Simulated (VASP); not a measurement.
# GaSb (I-4m2) in VASP: further runs, part 2 of 2

VASP 6.6.1. The steps go on from the part before.

### 4 Single point, PBE

This run uses another cell than the first one, of 19.35 Å³/atom.

INCAR reads:

```
PREC     = Accurate       # precision mode
ENCUT    = 520            # plane-wave cutoff, eV
EDIFF    = 1E-7           # SCF threshold, eV
ISMEAR   = 0              # smearing method
SIGMA    = 0.15           # smearing width, eV
LREAL    = False          # projectors in reciprocal space
LASPH    = True           # aspherical terms in the spheres
NELM     = 100            # most SCF steps
ALGO     = Normal         # electronic algorithm
ISIF     = 2              # what is computed and relaxed
LWAVE    = False          # write WAVECAR
LCHARG   = False          # write CHGCAR
GGA      = PE             # functional
NBANDS   = 16             # bands
```

KPOINTS reads:

```
regular mesh
0
Gamma
  16 16 16
```

POSCAR reads:

```
GaSb
1.0
   -2.6368500000      2.6368500000      1.3914000000
    2.6368500000     -2.6368500000      1.3914000000
    2.6368500000      2.6368500000     -1.3914000000
Ga Sb
1 1
Direct
    0.2500000000      0.7500000000      0.5000000000
    0.0000000000      0.0000000000      0.0000000000
```

Command:

```
$ cat potpaw_PBE.64/Ga_d/POTCAR potpaw_PBE.64/Sb/POTCAR > POTCAR
$ mpirun -np 1 vasp_std > vasp.out
```

Wall time 2.1 min (1 thread of AMD EPYC 9R45 (Zen 5), shared host); peak memory 0.32 GiB.

The run converged. Its results:

```
Free energy            : -6.4617 eV
Pressure               : 20.2 GPa
Band gap on the k mesh : zero (bands 9 and 10 overlap by 5.33 eV)
```

Stress tensor (GPa, compression positive):
```
16.85  0.00  0.00
 0.00 16.85  0.00
 0.00  0.00 27.03
```

Levels at points of the mesh, in eV from the Fermi level:
```tsv
k point	band 7	band 8	band 9	band 10	band 11	band 12
(0.00, 0.00, 0.00)	-3.37	-3.01	-3.01	2.53	7.48	7.48
(0.50, 0.00, 0.00)	-6.72	-2.78	-1.59	-1.55	2.11	3.66
(0.50, 0.50, 0.00)	-9.69	-0.69	1.23	1.79	1.81	7.17
(0.50, 0.50, 0.50)	-7.07	-6.59	-6.59	6.04	7.31	11.43
```

Caveat: the stress differs along the axes, from 17 to 27 GPa; spin-orbit coupling is left out, which moves the levels of the heavy elements.

### 5 Single point, PBE

This run uses another cell than the first one, of 20.09 Å³/atom.

INCAR reads:

```
PREC = Accurate
ENCUT = 520
EDIFF = 1E-7
ISMEAR = 0
SIGMA = 0.15
LREAL = False
LASPH = True
NELM = 80
ALGO = Normal
ISIF = 2
LWAVE = False
LCHARG = False
GGA = PE
NBANDS = 16
```

KPOINTS is that of step 4.

POSCAR reads:

```
GaSb
1.0
   -2.5723000000      2.5723000000      1.5179000000
    2.5723000000     -2.5723000000      1.5179000000
    2.5723000000      2.5723000000     -1.5179000000
Ga Sb
1 1
Direct
    0.2500000000      0.7500000000      0.5000000000
    0.0000000000      0.0000000000      0.0000000000
```

Command:

```
$ cat potpaw_PBE.64/Ga_d/POTCAR potpaw_PBE.64/Sb/POTCAR > POTCAR
$ mpirun -np 1 vasp_std > vasp.out
```

Wall time 1.8 min (1 thread of AMD EPYC 9R45 (Zen 5), shared host); peak memory 0.33 GiB.

It converged, with:

```
Free energy            : -6.6545 eV
Pressure               : 15.3 GPa
Band gap on the k mesh : zero (bands 9 and 10 overlap by 6.05 eV)
```

Stress tensor (GPa, compression positive):
```
17.10  0.00  0.00
 0.00 17.10  0.00
 0.00  0.00 11.78
```

Levels at points of the mesh, in eV from the Fermi level:
```
           k point  band 5  band 6  band 7  band 8  band 9  band 10  band 11  band 12  band 13  band 14
(0.00, 0.00, 0.00)  -15.10  -13.46   -2.28   -2.28   -2.10     3.14     5.87     8.19     8.25     8.25
(0.50, 0.00, 0.00)  -15.06   -8.86   -6.69   -2.52   -2.02    -1.39     2.04     3.80     5.97     8.85
(0.50, 0.50, 0.00)  -15.08  -11.50   -9.27    0.13    1.81     2.85     2.88     5.01     6.66     8.72
(0.50, 0.50, 0.50)  -15.09   -9.68   -6.42   -6.15   -6.15     3.51     4.81    12.70    12.70    14.00
```

Caveat: the stress differs along the axes, from 12 to 17 GPa; spin-orbit coupling is left out, which moves the levels of the heavy elements.

### 6 Single point, PBE

This run uses another cell than the first one, of 20.23 Å³/atom.

INCAR reads:

```
PREC     = Accurate       # precision mode
ENCUT    = 520            # plane-wave cutoff, eV
EDIFF    = 1E-6           # SCF threshold, eV
ISMEAR   = 0              # smearing method
SIGMA    = 0.15           # smearing width, eV
LREAL    = False          # projectors in reciprocal space
LASPH    = True           # aspherical terms in the spheres
NELM     = 60             # most SCF steps
ALGO     = Normal         # electronic algorithm
ISIF     = 2              # what is computed and relaxed
LWAVE    = False          # write WAVECAR
LCHARG   = False          # write CHGCAR
GGA      = PE             # functional
NBANDS   = 16             # bands
```

KPOINTS is that of step 5.

POSCAR reads:

```
GaSb
1.0
   -2.6368500000      2.6368500000      1.4546500000
    2.6368500000     -2.6368500000      1.4546500000
    2.6368500000      2.6368500000     -1.4546500000
Ga Sb
1 1
Direct
    0.2500000000      0.7500000000      0.5000000000
    0.0000000000      0.0000000000      0.0000000000
```

Potentials or basis: VASP PAW PBE potentials, release 64 (Ga_d, Sb).

Command:

```
$ cat potpaw_PBE.64/Ga_d/POTCAR potpaw_PBE.64/Sb/POTCAR > POTCAR
$ mpirun -np 1 vasp_std > vasp.out
```

It took 100 s on 1 thread of AMD EPYC 9R45 (Zen 5), shared host; peak memory 0.33 GiB.

It converged, with:

- Free energy: -6.6932 eV
- Pressure: 14.2 GPa
- Band gap on the k mesh: zero (bands 9 and 10 overlap by 5.48 eV)

Stress tensor (GPa, compression positive):
```
13.21  0.00  0.00
 0.00 13.21  0.00
 0.00  0.00 16.17
```

Levels at points of the mesh, in eV from the Fermi level:
```csv
k point,band 7,band 8,band 9,band 10,band 11,band 12
"(0.00, 0.00, 0.00)",-2.94,-2.60,-2.60,2.85,6.95,7.74
"(0.50, 0.00, 0.00)",-6.50,-2.66,-1.71,-1.48,2.13,3.62
"(0.50, 0.50, 0.00)",-9.29,-0.32,1.53,2.17,2.20,6.04
"(0.50, 0.50, 0.50)",-6.69,-6.19,-6.19,4.86,6.18,11.73
```

Caveat: the cell stands under pressure; spin-orbit coupling is left out, which moves the levels of the heavy elements.

### 7 The runs side by side

| cell | gap on the mesh (eV) | pressure (GPa) |
| --- | --- | --- |
| a = 3.895 Å, angles 97.3, 97.3, 138.1°, 2 atoms | none | 27.4 |
| a = 3.918 Å, angles 97.9, 97.9, 136.4°, 2 atoms | none | 20.3 |
| a = 3.980 Å, angles 97.0, 97.0, 139.1°, 2 atoms | none | 20.2 |
| a = 3.942 Å, angles 98.5, 98.5, 134.7°, 2 atoms | none | 15.3 |
| a = 4.003 Å, angles 97.6, 97.6, 137.4°, 2 atoms | none | 14.2 |

Alike in all rows: task single point; level PBE; potentials or basis VASP PAW PBE potentials, release 64 (Ga_d, Sb); no spin polarisation; k mesh 16 × 16 × 16; cutoff (eV) 520; smearing gaussian 0.15 eV.

Caveats: spin-orbit coupling is left out, which moves the levels of the heavy elements; the cell stands under pressure (at least some runs); the stress differs along the axes, from 25 to 32 GPa (at least some runs); the stress differs along the axes, from 17 to 27 GPa (at least some runs); the stress differs along the axes, from 12 to 17 GPa (at least some runs).

Absolute energies hang on the potentials; compare differences alone.
